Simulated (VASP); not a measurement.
# Sc (I4/mmm) in VASP: a series of runs, part 2 of 2

VASP 6.6.1. The steps go on from the part before.

**3. Single point, r2SCAN (strain -0.040 along x and y, +0.040 along z)**

POSCAR

```
Sc
1.0
    0.0000000000      2.1796800000      2.3613200000
    2.1796800000      0.0000000000      2.3613200000
    2.1796800000      2.1796800000      0.0000000000
Sc
1
Direct
    0.0000000000      0.0000000000      0.0000000000
```

INCAR.step1

```
PREC     = Accurate       # precision mode
ENCUT    = 520            # plane-wave cutoff, eV
ISMEAR   = 0              # smearing method
SIGMA    = 0.15           # smearing width, eV
LREAL    = False          # projectors in reciprocal space
LASPH    = True           # aspherical terms in the spheres
NELM     = 80             # most SCF steps
NBANDS   = 12             # bands
GGA      = PE             # functional
ALGO     = Normal         # electronic algorithm
EDIFF    = 1E-4           # SCF threshold, eV
LWAVE    = True           # write WAVECAR
LCHARG   = False          # write CHGCAR
```

INCAR.step2

```
PREC     = Accurate       # precision mode
ENCUT    = 520            # plane-wave cutoff, eV
EDIFF    = 1E-7           # SCF threshold, eV
ISMEAR   = 0              # smearing method
SIGMA    = 0.15           # smearing width, eV
LREAL    = False          # projectors in reciprocal space
LASPH    = True           # aspherical terms in the spheres
NELM     = 80             # most SCF steps
ALGO     = Normal         # electronic algorithm
ISIF     = 2              # what is computed and relaxed
LWAVE    = False          # write WAVECAR
LCHARG   = False          # write CHGCAR
METAGGA  = R2SCAN         # meta-GGA
LMIXTAU  = True         
NBANDS   = 12             # bands
ISTART   = 1
```

KPOINTS

```
Automatic mesh
0
Gamma
  18 18 18
```

Potentials or basis: VASP PAW PBE potentials, release 64 (Sc_sv).

Run with:

```sh
$ cat potpaw_PBE.64/Sc_sv/POTCAR > POTCAR
$ cp INCAR.step1 INCAR
$ mpirun -np 1 vasp_std > vasp.out
$ cp INCAR.step2 INCAR
$ mpirun -np 1 vasp_std > vasp.out
```

OUTCAR:

```text
PREC = Accurate
   ENCUT = 520
   EDIFF = 1E-7
   ISMEAR = 0
   LREAL = False
   LASPH = True
   NELM = 80
   ISIF = 2
   METAGGA = R2SCAN
   ISTART = 1

 ion  position               nearest neighbor table
   1  0.000  0.000  0.000-

  LATTYP: Found a body centered tetragonal cell.
 ALAT       =     3.0825330176
 C/A-ratio  =     1.5320646926

  Lattice vectors:

 A1 = (  -2.1796800000,   0.0000000000,   2.3613200000)
 A2 = (   2.1796800000,   0.0000000000,   2.3613200000)
 A3 = (   0.0000000000,   2.1796800000,  -2.3613200000)

Analysis of symmetry for initial positions (statically):
=====================================================================
 Subroutine PRICEL returns:
 Original cell was already a primitive cell.

 Routine SETGRP: Setting up the symmetry group for a
 body centered tetragonal supercell.

 Subroutine GETGRP returns: Found 16 space group operations
 (whereof 16 operations were pure point group operations)
 out of a pool of 16 trial point group operations.

The static configuration has the point symmetry D_4h.

Analysis of symmetry for dynamics (positions and initial velocities):
[... 169 lines left out ...]
      4     -24.2833      2.00000
      5      -1.3691      2.00000
      6       5.9483      0.00000
      7       6.5099      0.00000
      8       6.5099      0.00000
      9       7.5649      0.00000
     10       8.2444      0.00000
     11      17.9453      0.00000
     12      20.8909      0.00000
[... 331 lines left out ...]
 k-point    24 :      -0.2222    0.0556    0.0000
  band No.  band energies     occupation
      1     -46.8821      2.00000
      2     -24.5978      2.00000
      3     -24.3440      2.00000
      4     -24.3224      2.00000
      5       0.2835      2.00000
      6       5.2486      0.00000
      7       6.2420      0.00000
      8       6.8776      0.00000
      9       7.8084      0.00000
     10       8.0674      0.00000
     11      16.3487      0.00000
     12      18.4473      0.00000

 [... further k-points ...]

------------------------ aborting loop because EDIFF is reached ----------------------------------------

  FORCE on cell =-STRESS in cart. coord.  units (eV):
  Direction    XX          YY          ZZ          XY          YZ          ZX
  --------------------------------------------------------------------------------------
  -------------------------------------------------------------------------------------
  Total        1.0346463      1.0346463      0.8805682      0.0000000      0.0000000     -0.0000000
  in kB       73.8808975     73.8808975     62.8786563      0.0000000      0.0000000     -0.0000000
  external PRESSURE =      70.2134838 kB  Pullay stress =       0.0000000 kB

 VOLUME and BASIS-vectors are now :
 -----------------------------------------------------------------------------
  energy-cutoff  :      520.00
  volume of cell :       22.44
      direct lattice vectors                 reciprocal lattice vectors
     0.000000000  2.179680000  2.361320000    -0.229391470  0.229391470  0.211745973
     2.179680000  0.000000000  2.361320000     0.229391470 -0.229391470  0.211745973
     2.179680000  2.179680000  0.000000000     0.229391470  0.229391470 -0.211745973

 POSITION                                       TOTAL-FORCE (eV/Angst)
 -----------------------------------------------------------------------------------
      0.00000      0.00000      0.00000         0.000000      0.000000      0.000000
 -----------------------------------------------------------------------------------
    total drift:                               -0.000000      0.000000     -0.000000

  FREE ENERGIE OF THE ION-ELECTRON SYSTEM (eV)
  ---------------------------------------------------
  free  energy   TOTEN  =       -11.2463535746 eV

  energy  without entropy=      -11.2264438251  energy(sigma->0) =      -11.23639870
```

OSZICAR.step1:

```text
N       E                     dE             d eps       ncg     rms          rms(c)
DAV:   1     0.727812958559E+02    0.72781E+02   -0.51476E+03 11552   0.915E+02
DAV:   2    -0.538008963435E+01   -0.78161E+02   -0.76511E+02 11528   0.283E+02
DAV:   3    -0.675114356260E+01   -0.13711E+01   -0.13431E+01 15076   0.498E+01
DAV:   4    -0.677294151020E+01   -0.21798E-01   -0.21785E-01 14356   0.504E+00
DAV:   5    -0.677330137134E+01   -0.35986E-03   -0.35986E-03 15176   0.623E-01    0.583E+00
DAV:   6    -0.623694657779E+01    0.53635E+00   -0.80903E-01 17336   0.132E+01    0.177E+00
DAV:   7    -0.616839618730E+01    0.68550E-01   -0.15591E-01 18268   0.553E+00    0.517E-01
DAV:   8    -0.616440376856E+01    0.39924E-02   -0.96069E-03 13884   0.138E+00    0.129E-01
DAV:   9    -0.616416173032E+01    0.24204E-03   -0.10335E-03 17408   0.492E-01    0.235E-02
DAV:  10    -0.616416416534E+01   -0.24350E-05   -0.19574E-05  6360   0.567E-02
   1 F= -.61641642E+01 E0= -.61542486E+01  d E =-.198311E-01
```

Wall time 3.1 min (1 thread of Intel Xeon Platinum 8488C (Sapphire Rapids), shared host); peak memory 0.24 GiB.

What came out:

| Quantity | Value |
| --- | --- |
| Free energy | -11.2464 eV |
| Pressure | 7.0 GPa |
| Band gap on the k mesh | zero (an odd number of electrons rules out a gap without spin polarisation) |

Stress tensor (GPa, compression positive):
```
7.39 0.00 0.00
0.00 7.39 0.00
0.00 0.00 6.29
```

Caveat: the cell differs from its parent crystal (strain -0.040 along x and y, +0.040 along z); the cell stands under pressure; the PAW data sets were made with another functional, which shifts forces and pressure a little.

**4. Single point, r2SCAN (strain +0.000 along x and y, -0.040 along z)**

POSCAR

```
Sc
1.0
    0.0000000000      2.2705000000      2.1796800000
    2.2705000000      0.0000000000      2.1796800000
    2.2705000000      2.2705000000      0.0000000000
Sc
1
Direct
    0.0000000000      0.0000000000      0.0000000000
```

INCAR.step1

```
SYSTEM = Sc
PREC = Accurate ; ENCUT = 520
ISMEAR = 0 ; SIGMA = 0.15
LREAL = .FALSE. ; LASPH = .TRUE.
NELM = 60 ; NBANDS = 12
GGA = PE ; ALGO = Normal
EDIFF = 1E-4 ; LWAVE = .TRUE.
LCHARG = .FALSE.
```

INCAR.step2

```
SYSTEM = Sc
PREC = Accurate ; ENCUT = 520
EDIFF = 1E-6 ; ISMEAR = 0
SIGMA = 0.15 ; LREAL = .FALSE.
LASPH = .TRUE. ; NELM = 60
ALGO = Normal ; ISIF = 2
LWAVE = .FALSE. ; LCHARG = .FALSE.
METAGGA = R2SCAN ; LMIXTAU = .TRUE.
NBANDS = 12 ; ISTART = 1
```

KPOINTS

```
regular mesh
0
G
  18 18 18
  0 0 0
```

Run with:

```sh
$ cat potpaw_PBE.64/Sc_sv/POTCAR > POTCAR
$ cp INCAR.step1 INCAR
$ mpirun -np 1 vasp_std > vasp.out
$ cp INCAR.step2 INCAR
$ mpirun -np 1 vasp_std > vasp.out
```

Run time: 3.5 min. Hardware: 1 thread of Intel Xeon Platinum 8488C (Sapphire Rapids), shared host; peak memory 0.24 GiB.

It converged, with:

| Quantity | Value |
| --- | --- |
| Free energy | -11.2510 eV |
| Pressure | 7.0 GPa |
| Band gap on the k mesh | zero (an odd number of electrons rules out a gap without spin polarisation) |

Stress tensor (GPa, compression positive):
```
6.83 0.00 0.00
0.00 6.83 0.00
0.00 0.00 7.32
```

Levels at points of the mesh, in eV from the Fermi level:
| k point | band 1 | band 2 | band 3 | band 4 | band 5 | band 6 | band 7 | band 8 | band 9 | band 10 |
| --- | --- | --- | --- | --- | --- | --- | --- | --- | --- | --- |
| (0.00, 0.00, 0.00) | -51.29 | -28.67 | -28.66 | -28.66 | -5.74 | 1.85 | 1.85 | 2.11 | 3.41 | 3.72 |
| (0.50, 0.00, 0.00) | -51.20 | -29.23 | -28.75 | -28.72 | -1.95 | 0.25 | 1.62 | 1.95 | 4.51 | 4.67 |
| (0.50, 0.50, 0.00) | -51.16 | -29.19 | -28.88 | -28.88 | -1.79 | -0.84 | 2.72 | 4.60 | 4.86 | 4.86 |
| (0.50, 0.00, 0.50) | -51.18 | -29.19 | -28.88 | -28.83 | -1.82 | -0.68 | 2.01 | 4.59 | 4.74 | 4.95 |

Caveat: the cell differs from its parent crystal (strain +0.000 along x and y, -0.040 along z); the cell stands under pressure; the PAW data sets were made with another functional, which shifts forces and pressure a little.

**5. Summary**

| cell | gap on the mesh (eV) | pressure (GPa) |
| --- | --- | --- |
| a = 3.085, b = 3.085, c = 3.211 Å, angles 58.6, 58.6, 62.7°, 1 atom | none | 10.1 |
| a = 3.214, b = 3.214, c = 3.083 Å, angles 61.3, 61.3, 57.3°, 1 atom | none | 7.0 |
| a = 3.147, b = 3.147, c = 3.211 Å, angles 59.3, 59.3, 61.3°, 1 atom | none | 7.0 |

Alike in all rows: task single point; level r2SCAN; potentials or basis VASP PAW PBE potentials, release 64 (Sc_sv); no spin polarisation; k mesh 18 × 18 × 18; cutoff (eV) 520; smearing gaussian 0.15 eV.

Caveats: the cell stands under pressure; the PAW data sets were made with another functional, which shifts forces and pressure a little.

Total energies depend on the potentials used, so only differences within one code and one set of settings carry meaning.
